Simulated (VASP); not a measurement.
# GaCo (Pm-3m) in VASP: a series of runs

Runs on GaCo. Level: PBE. Tasks: single point.

Everything below comes from runs of VASP 6.6.1. Logs are shortened: lines on timing, memory, paths and dates and some standing lists are left out, and cuts for length are marked.

### 1 The cell of the first run

Symmetry: Pm-3m, No. 221, cubic system. Conventional cell: a = 2.878 Å, b = 2.878 Å, c = 2.878 Å, α = 90.00°, β = 90.00°, γ = 90.00°. Ga (site symmetry m-3m) has 8 Co at 2.49 Å and 6 Ga at 2.88 Å within 3.3 Å. Co (site symmetry m-3m) has 8 Ga at 2.49 Å and 6 Co at 2.88 Å within 3.3 Å.

### 2 Single point, PBE

The input, INCAR:

```
ALGO = Normal
EDIFF = 1E-6
ENCUT = 520
GGA = PE
ISIF = 2
ISMEAR = 0
LASPH = T
LCHARG = T
LELF = T
LREAL = F
LVHAR = T
LWAVE = F
NBANDS = 30
NELM = 100
PREC = Accurate
SIGMA = 0.05
```

The input, KPOINTS:

```
k-points
0
Gamma
  10 10 5
```

The input, POSCAR:

```
GaCo
1.0
    2.8780000000      0.0000000000      0.0000000000
    0.0000000000      2.8780000000      0.0000000000
    0.0000000000      0.0000000000      5.7560000000
Ga Co
2 2
Direct
    0.5000000000      0.5000000000      0.2500000000
    0.5000000000      0.5000000000      0.7500000000
    0.0000000000      0.0000000000      0.0000000000
    0.0000000000      0.0000000000      0.5000000000
```

Potentials or basis: VASP PAW PBE potentials, release 64 (Ga_d, Co).

Started as:

```bash
cat potpaw_PBE.64/Ga_d/POTCAR potpaw_PBE.64/Co/POTCAR > POTCAR
mpirun -np 1 vasp_std > vasp.out
```

OUTCAR:

```text
EDIFF = 1E-6
   ENCUT = 520
   GGA = PE
   ISIF = 2
   ISMEAR = 0
   LASPH = T
   LREAL = F
   NELM = 100
   PREC = Accurate

 ion  position               nearest neighbor table
   1  0.500  0.500  0.250-   3 2.49   4 2.49   3 2.49   4 2.49   3 2.49   4 2.49   3 2.49   4 2.49
                             2 2.88   2 2.88
   2  0.500  0.500  0.750-   3 2.49   4 2.49   3 2.49   4 2.49   3 2.49   4 2.49   3 2.49   4 2.49
                             1 2.88   1 2.88
   3  0.000  0.000  0.000-   1 2.49   2 2.49   1 2.49   2 2.49   1 2.49   2 2.49   1 2.49   2 2.49
                             4 2.88   4 2.88
   4  0.000  0.000  0.500-   1 2.49   2 2.49   1 2.49   2 2.49   1 2.49   2 2.49   1 2.49   2 2.49
                             3 2.88   3 2.88

  LATTYP: Found a simple tetragonal cell.
 ALAT       =     2.8780000000
 C/A-ratio  =     2.0000000000

  Lattice vectors:

 A1 = (   2.8780000000,   0.0000000000,   0.0000000000)
 A2 = (   0.0000000000,   2.8780000000,   0.0000000000)
 A3 = (   0.0000000000,   0.0000000000,   5.7560000000)

Analysis of symmetry for initial positions (statically):
=====================================================================
 Subroutine PRICEL returns following result:

  LATTYP: Found a simple cubic cell.
 ALAT       =     2.8780000000

  Lattice vectors:

 A1 = (   2.8780000000,   0.0000000000,   0.0000000000)
 A2 = (   0.0000000000,   2.8780000000,   0.0000000000)
 A3 = (   0.0000000000,   0.0000000000,   2.8780000000)

   2 primitive cells build up your supercell.

 Routine SETGRP: Setting up the symmetry group for a
 simple tetragonal supercell.

 Subroutine GETGRP returns: Found 16 space group operations
 (whereof 16 operations were pure point group operations)
 out of a pool of 16 trial point group operations.

The static configuration has the point symmetry D_4h.

Analysis of symmetry for dynamics (positions and initial velocities):
=====================================================================
 Subroutine PRICEL returns following result:

  LATTYP: Found a simple cubic cell.
 ALAT       =     2.8780000000

  Lattice vectors:

 A1 = (   2.8780000000,   0.0000000000,   0.0000000000)
 A2 = (   0.0000000000,   2.8780000000,   0.0000000000)
 A3 = (   0.0000000000,   0.0000000000,   2.8780000000)

   2 primitive cells build up your supercell.

 Routine SETGRP: Setting up the symmetry group for a
 simple tetragonal supercell.

 Subroutine GETGRP returns: Found 16 space group operations
 (whereof 16 operations were pure point group operations)
 out of a pool of 16 trial point group operations.

The dynamic configuration has the point symmetry D_4h.

 Subroutine INISYM returns: Found 16 space group operations
 (whereof 16 operations are pure point group operations),
 and found     2 'primitive' translations

----------------------------------------------------------------------------------------

                                     Primitive cell

  volume of cell :      23.8381

  direct lattice vectors                    reciprocal lattice vectors
     2.878000000  0.000000000  0.000000000     0.347463516  0.000000000  0.000000000
     0.000000000  2.878000000  0.000000000     0.000000000  0.347463516  0.000000000
     0.000000000  0.000000000  2.878000000     0.000000000  0.000000000  0.347463516

  length of vectors
     2.878000000  2.878000000  2.878000000     0.347463516  0.347463516  0.347463516

  position of ions in fractional coordinates (direct lattice)
     0.500000000  0.500000000  0.500000000
     0.000000000  0.000000000  0.000000000

  ion indices of the primitive-cell ions
   primitive index   ion index
                 1           1
                 2           3

----------------------------------------------------------------------------------------

 KPOINTS: k-points

Automatic generation of k-mesh.
 Grid dimensions read from file:
 generate k-points for:   10   10    5

 Generating k-lattice:

  Cartesian coordinates                     Fractional coordinates (reciprocal lattice)
     0.034746352  0.000000000  0.000000000     0.100000000  0.000000000  0.000000000
     0.000000000  0.034746352  0.000000000     0.000000000  0.100000000  0.000000000
     0.000000000  0.000000000  0.034746352     0.000000000  0.000000000  0.200000000

  Length of vectors
     0.034746352  0.034746352  0.034746352

  Shift w.r.t. Gamma in fractional coordinates (k-lattice)
     0.000000000  0.000000000  0.000000000

 Subroutine IBZKPT returns following result:
 ===========================================

 Found     63 irreducible k-points:

 Following reciprocal coordinates:
            Coordinates               Weight
  0.000000  0.000000  0.000000      1.000000
  0.100000  0.000000  0.000000      4.000000
  0.200000  0.000000  0.000000      4.000000
  0.300000  0.000000  0.000000      4.000000
  0.400000  0.000000  0.000000      4.000000
  0.500000  0.000000  0.000000      2.000000
[... 16 lines left out ...]
  0.100000  0.000000  0.200000      8.000000
  0.200000  0.000000  0.200000      8.000000
 [... further k-points ...]
   k-points           NKPTS =     63   k-points in BZ     NKDIM =     63   number of bands    NBANDS=     30
   number of dos      NEDOS =    301   number of ions     NIONS =      4
   total plane-waves  NPLWV =  27648
   dimension x,y,z NGX =    24 NGY =   24 NGZ =   48
   dimension x,y,z NGXF=    48 NGYF=   48 NGZF=   96
   ions per type =               2   2
   NGX,Y,Z   is equivalent  to a cutoff of  13.86, 13.86, 13.86 a.u.
   NGXF,Y,Z  is equivalent  to a cutoff of  27.73, 27.73, 27.73 a.u.
 SYSTEM =  unknown system
   PREC   = accura    normal or accurate (medium, high low for compatibility)
   ISTART =      0    job   : 0-new  1-cont  2-samecut
   ICHARG =      2    charge: 1-file 2-atom 10-const
   ISPIN  =      1    spin polarized calculation?
   LNONCOLLINEAR =      F non collinear calculations
   LSORBIT =      F    spin-orbit coupling
   LASPH  =      T    aspherical Exc in radial PAW
   ENCUT  =  520.0 eV  38.22 Ry    6.18 a.u.   5.35  5.35 10.70*2*pi/ulx,y,z
   NELM   =    100;   NELMIN=  2; NELMDL= -5     # of ELM steps
   EDIFF  = 0.1E-05   stopping-criterion for ELM
   LREAL  =      F    real-space projection
   EDIFFG = 0.1E-04   stopping-criterion for IOM
   NSW    =      0    number of steps for IOM
   IBRION =     -1    ionic relax: 0-MD 1-quasi-New 2-CG
   NFREE  =      0    steps in history (QN), initial steepest desc. (CG)
   ISIF   =      2    stress and relaxation
   ISYM   =      2    0-nonsym 1-usesym 2-fastsym
   POTIM  = 0.5000    time-step for ionic-motion
   TEBEG  =    0.0;   TEEND  =   0.0 temperature during run
   PSTRESS=    0.0 pullay stress
   NELECT =      44.0000    total number of electrons
   NUPDOWN=      -1.0000    fix difference up-down
   EMIN   =  10.00;   EMAX   =-10.00  energy-range for DOS
   EFERMI =   0.00;   METHOD = LEGACY
   ISMEAR =     0;   SIGMA  =   0.05  broadening in eV -4-tet -1-fermi 0-gaus
   EFERMI_NEDOS =   21; number of points for ismear=-14 and -15
   IALGO  =     38    algorithm
   IMIX   =      4    mixing-type and parameters
     AMIX     =   0.40;   BMIX     =  1.00
     AMIX_MAG =   1.60;   BMIX_MAG =  1.00
  volume/ion in A,a.u.               =      11.92        80.43
  Fermi-wavevector in a.u.,A,eV,Ry     =   1.593890  3.012015 34.565389  2.540484
  Thomas-Fermi vector in A             =   2.692049
   LORBIT       =      0    0 simple, 1 ext, 2 COOP (PROOUT), +10 PAW based schemes
   GGA     = PE    functional components
   LHFCALC =     F    Hartree Fock is set to
   AEXX    =    0.0000 exact exchange contribution
   IVDW    =     0    specifies the selected vdW correction
   LEPSILON=     F    determine dielectric tensor
   LRPA    =     F    only Hartree local field effects (RPA)
 non-spin polarized calculation
 Gauss-broadening in eV      SIGMA  =   0.05
  energy-cutoff  :      520.00
  volume of cell :       47.68
 maximum number of plane-waves:      1302
 NGX is ok and might be reduce to    24
   NGX = 11   NGY = 11   NGZ = 21

 number of electron      44.0000036 magnetization

 Free energy of the ion-electron system (eV)
  ---------------------------------------------------
  ext. energy  EPLUGINS =         0.00000000
  ---------------------------------------------------
  free energy    TOTEN  =       -20.95645675 eV

  energy without entropy =      -20.95391467  energy(sigma->0) =      -20.95518571

 E-fermi :   9.7996     XC(G=0): -13.1901

 val. band max:        9.7879851270   @ k =   0.4000   0.4000   0.0000
 cond. band min:       9.8482738008   @ k =   0.5000   0.1000   0.4000
 fundamental gap:      0.0602886738
 Fermi energy:         9.7996079085

 k-point     1 :       0.0000    0.0000    0.0000
  band No.  band energies     occupation
      1      -5.3862      2.00000
      2      -5.3862      2.00000
      3      -5.3314      2.00000
      4      -5.1380      2.00000
      5      -5.1380      2.00000
      6      -5.1333      2.00000
[... 22 lines left out ...]
     29      20.8350      0.00000
     30      20.8350      0.00000

 k-point     2 :       0.1000    0.0000    0.0000
  band No.  band energies     occupation
      1      -5.3810      2.00000
      2      -5.3601      2.00000
      3      -5.3146      2.00000
      4      -5.1621      2.00000
      5      -5.1394      2.00000
      6      -5.1163      2.00000
[... 22 lines left out ...]
     29      20.4941      0.00000
     30      20.8702      0.00000

 k-point     3 :       0.2000    0.0000    0.0000
  band No.  band energies     occupation
      1      -5.3673      2.00000
      2      -5.2941      2.00000
      3      -5.2816      2.00000
      4      -5.2232      2.00000
      5      -5.1431      2.00000
      6      -5.0738      2.00000
[... 682 lines left out ...]
     29      21.1936      0.00000
     30      21.3303      0.00000

 k-point    24 :       0.2000    0.0000    0.2000
  band No.  band energies     occupation
      1      -5.3495      2.00000
      2      -5.2866      2.00000
      3      -5.2799      2.00000
      4      -5.2096      2.00000
      5      -5.1329      2.00000
      6      -5.0892      2.00000
[... 22 lines left out ...]
     29      19.7663      0.00000
     30      21.3794      0.00000

 [... further k-points ...]

------------------------ aborting loop because EDIFF is reached ----------------------------------------

  FORCE on cell =-STRESS in cart. coord.  units (eV):
  Direction    XX          YY          ZZ          XY          YZ          ZX
  --------------------------------------------------------------------------------------
  -------------------------------------------------------------------------------------
  Total        0.2403815      0.2403815      0.2402434      0.0000000      0.0000000      0.0000000
  in kB        8.0781007      8.0781007      8.0734587      0.0000000      0.0000000      0.0000000
  external PRESSURE =       8.0765534 kB  Pullay stress =       0.0000000 kB

 VOLUME and BASIS-vectors are now :
 -----------------------------------------------------------------------------
  energy-cutoff  :      520.00
  volume of cell :       47.68
      direct lattice vectors                 reciprocal lattice vectors
     2.878000000  0.000000000  0.000000000     0.347463516  0.000000000  0.000000000
     0.000000000  2.878000000  0.000000000     0.000000000  0.347463516  0.000000000
     0.000000000  0.000000000  5.756000000     0.000000000  0.000000000  0.173731758

 POSITION                                       TOTAL-FORCE (eV/Angst)
 -----------------------------------------------------------------------------------
      1.43900      1.43900      1.43900         0.000000     -0.000000     -0.000000
      1.43900      1.43900      4.31700        -0.000000     -0.000000     -0.000000
      0.00000      0.00000      0.00000        -0.000000      0.000000     -0.000000
      0.00000      0.00000      2.87800        -0.000000      0.000000      0.000000
 -----------------------------------------------------------------------------------
    total drift:                                0.000000     -0.000000     -0.000000

  FREE ENERGIE OF THE ION-ELECTRON SYSTEM (eV)
  ---------------------------------------------------
  free  energy   TOTEN  =       -20.9564567534 eV

  energy  without entropy=      -20.9539146745  energy(sigma->0) =      -20.95518571
```

It took 72 s on 1 thread of Intel Xeon 8259CL, shared host; peak memory 0.22 GiB.

What came out:

| Quantity | Value |
| --- | --- |
| Free energy | -20.9565 eV |
| Pressure | 0.8 GPa |
| Band gap on the k mesh | zero (bands 22 and 23 overlap by 0.46 eV) |

Levels at points of the mesh, in eV from the Fermi level:
| k point | band 19 | band 20 | band 21 | band 22 | band 23 | band 24 | band 25 | band 26 |
| --- | --- | --- | --- | --- | --- | --- | --- | --- |
| (0.00, 0.00, 0.00) | -0.75 | -0.75 | -0.75 | -0.75 | 0.09 | 5.20 | 5.20 | 5.20 |
| (0.50, 0.00, 0.00) | -1.76 | -1.24 | -1.24 | -0.75 | -0.26 | 0.09 | 2.24 | 3.16 |
| (0.50, 0.50, 0.00) | -1.24 | -0.26 | -0.22 | -0.22 | 0.65 | 2.24 | 3.16 | 3.84 |

Caveat: the run has no spin polarisation. Spin polarisation is off, so any magnetic state and its effect on volume and gap are missing.

### 3 Single point, PBE, collinear spin, ferromagnetic start

The input, INCAR:

```
PREC = Accurate ; ENCUT = 520
EDIFF = 1E-7 ; ISMEAR = 0
SIGMA = 0.05 ; LREAL = F
LASPH = T ; NELM = 150
ALGO = Normal ; ISIF = 2
LWAVE = F ; LCHARG = T
ISPIN = 2 ; MAGMOM = 0 0 2.5 2.5
LORBIT = 11 ; LMAXMIX = 4
GGA = PE ; LELF = T
LVHAR = T ; NBANDS = 34
```

The input, KPOINTS:

```
regular mesh
0
Gamma
  10 10 5
```

POSCAR is that of step 2.

Potentials or basis: VASP PAW PBE potentials, release 64 (Ga_d, Co).

Started as:

```bash
cat potpaw_PBE.64/Ga_d/POTCAR potpaw_PBE.64/Co/POTCAR > POTCAR
mpirun -np 1 vasp_std > vasp.out
```

It took 5.6 min on 1 thread of Intel Xeon 8259CL, shared host; peak memory 0.29 GiB.

The run converged. Its results:

```
Free energy                                           : -20.9565 eV
Pressure                                              : 0.8 GPa
Band gap on the k mesh                                : zero (filled and empty bands overlap)
Net moment                                            : 0.00 μB per cell
Valence electrons inside the program's atomic spheres : Ga 11.79; Co 8.35
```

Levels at points of the mesh, in eV from the Fermi level:
Spin up:
```csv
k point,band 19,band 20,band 21,band 22,band 23,band 24,band 25,band 26
"(0.00, 0.00, 0.00)",-0.75,-0.75,-0.75,-0.75,0.09,5.20,5.20,5.20
"(0.50, 0.00, 0.00)",-1.76,-1.24,-1.24,-0.75,-0.26,0.09,2.24,3.16
"(0.50, 0.50, 0.00)",-1.24,-0.26,-0.22,-0.22,0.65,2.24,3.16,3.84
```
Spin down:
| k point | band 18 | band 19 | band 20 | band 21 | band 22 | band 23 | band 24 | band 25 | band 26 | band 27 |
| --- | --- | --- | --- | --- | --- | --- | --- | --- | --- | --- |
| (0.00, 0.00, 0.00) | -1.76 | -0.75 | -0.75 | -0.75 | -0.75 | 0.09 | 5.20 | 5.20 | 5.20 | 10.63 |
| (0.50, 0.00, 0.00) | -1.76 | -1.76 | -1.24 | -1.24 | -0.75 | -0.26 | 0.09 | 2.24 | 3.16 | 10.63 |
| (0.50, 0.50, 0.00) | -1.24 | -1.24 | -0.26 | -0.22 | -0.22 | 0.65 | 2.24 | 3.16 | 3.84 | 3.84 |

### 4 Single point, PBE, collinear spin, antiferromagnetic start

The input, INCAR:

```
  PREC = Accurate
  ENCUT = 520
  EDIFF = 1E-7
  ISMEAR = 0
  SIGMA = 0.05
  LREAL = F
  LASPH = T
  NELM = 150
  ALGO = Normal
  ISIF = 2
  LWAVE = F
  LCHARG = F
  ISPIN = 2
  MAGMOM = 0 0 2.5 -2.5
  LORBIT = 11
  LMAXMIX = 4
  GGA = PE
  NBANDS = 34
```

The input, KPOINTS:

```
Automatic mesh
0
Gamma
  10 10 5
```

POSCAR is that of step 3.

Potentials or basis: VASP PAW PBE potentials, release 64 (Ga_d, Co).

Started as:

```bash
cat potpaw_PBE.64/Ga_d/POTCAR potpaw_PBE.64/Co/POTCAR > POTCAR
mpirun -np 1 vasp_std > vasp.out
```

OUTCAR:

```text
PREC = Accurate
   ENCUT = 520
   EDIFF = 1E-7
   ISMEAR = 0
   LREAL = F
   LASPH = T
   NELM = 150
   ISIF = 2
   ISPIN = 2
   LORBIT = 11
   GGA = PE

 ion  position               nearest neighbor table
   1  0.500  0.500  0.250-   3 2.49   4 2.49   3 2.49   4 2.49   3 2.49   4 2.49   3 2.49   4 2.49
                             2 2.88   2 2.88
   2  0.500  0.500  0.750-   3 2.49   4 2.49   3 2.49   4 2.49   3 2.49   4 2.49   3 2.49   4 2.49
                             1 2.88   1 2.88
   3  0.000  0.000  0.000-   1 2.49   2 2.49   1 2.49   2 2.49   1 2.49   2 2.49   1 2.49   2 2.49
[... 2040 lines left out ...]
      direct lattice vectors                 reciprocal lattice vectors
     2.878000000  0.000000000  0.000000000     0.347463516  0.000000000  0.000000000
     0.000000000  2.878000000  0.000000000     0.000000000  0.347463516  0.000000000
     0.000000000  0.000000000  5.756000000     0.000000000  0.000000000  0.173731758

 POSITION                                       TOTAL-FORCE (eV/Angst)
 -----------------------------------------------------------------------------------
      1.43900      1.43900      1.43900         0.000000     -0.000000     -0.000000
      1.43900      1.43900      4.31700        -0.000000     -0.000000     -0.000000
      0.00000      0.00000      0.00000        -0.000000      0.000000     -0.000000
      0.00000      0.00000      2.87800        -0.000000      0.000000      0.000000
 -----------------------------------------------------------------------------------
    total drift:                                0.000000     -0.000000     -0.000000

  FREE ENERGIE OF THE ION-ELECTRON SYSTEM (eV)
  ---------------------------------------------------
  free  energy   TOTEN  =       -20.9612946498 eV

  energy  without entropy=      -20.9585032900  energy(sigma->0) =      -20.95989897

 total charge

# of ion       s       p       d       tot
------------------------------------------
    1        0.846   0.889  10.052  11.787
    2        0.846   0.889  10.052  11.787
    3        0.389   0.455   7.506   8.351
    4        0.389   0.455   7.506   8.351
--------------------------------------------------
tot          2.472   2.687  35.117  40.276

 magnetization (x)

# of ion       s       p       d       tot
------------------------------------------
    1        0.000   0.000   0.000   0.000
    2        0.000   0.000   0.000   0.000
    3        0.001  -0.007   0.365   0.360
    4       -0.001   0.007  -0.365  -0.360
--------------------------------------------------
tot          0.000   0.000   0.000   0.000
```

It took 4 min on 1 thread of Intel Xeon 8259CL, shared host; peak memory 0.29 GiB.

Results:

```yaml
Free_energy: -20.9613 eV
Pressure: 1.3 GPa
Band_gap_on_the_k_mesh: zero (filled and empty bands overlap)
Net_moment: 0.00 μB per cell
Site_moments: Ga +0.00; Co +0.36, -0.36 μB
Valence_electrons_inside_the_program's_atomic_spheres: Ga 11.79; Co 8.35
```
